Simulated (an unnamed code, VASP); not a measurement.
Two plane-wave programs on AlGaN2

The input INCAR:

```
ALGO = Normal
EDIFF = 1E-6
ENCUT = 600
GGA = CA
GGA_COMPAT = False
ISIF = 2
ISMEAR = 0
LASPH = True
LCHARG = False
LREAL = False
LWAVE = False
NBANDS = 51
NELM = 120
PREC = Accurate
SIGMA = 0.05
```

File KPOINTS:

```
k-points
0
Gamma
  7 7 2
```

Contents of POSCAR:

```
AlGaN2
1.0
   -3.1152864692      0.0000000000      0.0000000000
    0.0000000000     -3.1152864692      0.0000000000
    0.0000000000     -0.6230572938     13.1529905387
Al Ga N
3 3 6
Direct
    0.5000000000      0.4753266667      0.1233666667
    0.5000000000      0.4086600000      0.4567000000
    0.5000000000      0.3419933333      0.7900333333
    1.0000000000      0.9419933333      0.2900333333
    1.0000000000      0.8753266667      0.6233666667
    1.0000000000      0.8086600000      0.9567000000
    0.5000000000      0.9593232450      0.2033837749
    0.5000000000      0.8926565784      0.5367171082
    0.5000000000      0.8259899117      0.8700504416
    0.0000000000      0.4913300883      0.0433495584
    0.0000000000      0.4246634216      0.3766828918
    0.0000000000      0.3579967550      0.7100162251
```

Input for the unnamed code:

```yaml
crystal:
  lattice:
    - [-3.1152864692, 0.0, 0.0]
    - [0.0, -3.1152864692, 0.0]
    - [0.0, -0.6230572938, 13.1529905387]
  atoms:
    - { symbol: Al, position: [0.5, 0.4753266667, 0.1233666667] }
    - { symbol: Al, position: [0.5, 0.40866, 0.4567] }
    - { symbol: Al, position: [0.5, 0.3419933333, 0.7900333333] }
    - { symbol: Ga, position: [1.0, 0.9419933333, 0.2900333333] }
    - { symbol: Ga, position: [1.0, 0.8753266667, 0.6233666667] }
    - { symbol: Ga, position: [1.0, 0.80866, 0.9567] }
    - { symbol: "N", position: [0.5, 0.959323245, 0.2033837749] }
    - { symbol: "N", position: [0.5, 0.8926565784, 0.5367171082] }
    - { symbol: "N", position: [0.5, 0.8259899117, 0.8700504416] }
    - { symbol: "N", position: [0.0, 0.4913300883, 0.0433495584] }
    - { symbol: "N", position: [0.0, 0.4246634216, 0.3766828918] }
    - { symbol: "N", position: [0.0, 0.357996755, 0.7100162251] }
basis:
  ecutwfc: 420
kpoints:
  mp_grid: { grid: [7, 7, 2] }
hamiltonian:
  xc: lda
scf:
  occupations: { method: gaussian, width: 0.05 }
output:
  forces: true
  stress: true
  eigenvalues: true
```

Alike in both runs: task single point; functional LDA; k mesh 7 × 7 × 2; occupations gaussian, width 0.05 eV; no spin polarisation.

|  | VASP | unnamed code |
| --- | --- | --- |
| version | VASP 6.6.1 | unnamed code |
| potentials or method | VASP PAW LDA potentials, release 64 (Al, Ga_d, N) | scalar-relativistic, plane waves, PAW |
| plane-wave cutoff (eV) | 600 | 420 |
| valence electrons in the cell | 78 | 78 |

```csv
,VASP,unnamed code,unnamed code less VASP
gap on the k mesh at the Fermi level (eV),2.88,2.88,-0.004
least direct gap on the mesh (eV),2.88,2.88,-0.004
pressure (GPa),11.9,11.1,-0.78
"traceless stress, the component that is largest in VASP (GPa)",19.61,19.48,-0.126
rms of the force components (eV/Å),4.281,4.261,-0.0192
```

LDA's correlation is that of Perdew and Zunger in VASP and of Perdew and Wang (1992) in the unnamed code. Atom by atom the forces differ by 0.023 eV/Å (rms over components).

Time and hardware:

- unnamed code: 19 s of wall time on 2 threads of an Intel Xeon at 2.5 GHz (Skylake/Cascade Lake), started by `dft run input.yaml --threads 2 --pin off --max-ram 5120MiB --backend cpu --events-out ev --progress --plain --runs-dir out`.

Each time is that of a single run on a host shared with other jobs, which can slow it. A time includes anything else that the run computed. The unnamed code was a development build.
